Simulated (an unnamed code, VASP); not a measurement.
# Two plane-wave programs on VGe3

```
V Ge
1.0
     0.00000    3.07209    3.07209
     3.07209    0.00000    3.07209
     3.07209    3.07209    0.00000
V Ge
1 3
Direct
  0.00000 0.00000 0.00000
  0.50000 0.50000 0.50000
  0.25000 0.25000 0.25000
  0.75000 0.75000 0.75000
```

Alike in both runs: task single point; functional PBE; k mesh 6 × 6 × 6; occupations gaussian, width 0.1 eV; collinear spin.

```csv
,VASP,unnamed code
version,VASP 6.6.1,unnamed code
potentials or method,"VASP PAW PBE potentials, release 64 (V_sv, Ge_d), cutoff 500 eV","scalar-relativistic, plane waves, PAW"
valence electrons in the cell,55,55
```

VASP gave:

| Property | Result |
| --- | --- |
| gap on the k mesh at the Fermi level (eV) | none |
| pressure (GPa) | 23.9 |
| net moment per atom (μB) | 0.70 |
| size of the moment on the site where the two differ most (μB) | 2.19 |

**Question.** Which values does the unnamed code return?

**Answer.** gap on the k mesh at the Fermi level (eV): none; pressure (GPa): 23.9; net moment per atom (μB): 0.70; size of the moment on the site where the two differ most (μB): 2.10.

Site moments also hang on the region over which each program counts them. A gap of «none» marks a metal or a gap that the smearing closes.

Time and hardware:

|  | VASP | unnamed code |
| --- | --- | --- |
| wall time | not given | 9.5 s |
| run on | 1 core | 1 thread |
| processor | Intel Xeon 6975P-C (Granite Rapids) | Intel Xeon Platinum 8259CL (Skylake/Cascade Lake) |
| launch command | `mpirun -np 1 vasp_std > vasp.out` | `dft run input.yaml --threads 1 --pin off --max-ram 2560MiB --backend cpu --events-out ev --progress --plain --runs-dir out` |

Each time is that of a single run on a host shared with other jobs, which can slow it. A run may also have computed things that aren't shown. The unnamed code was a development build. These times show the scale of the cost.
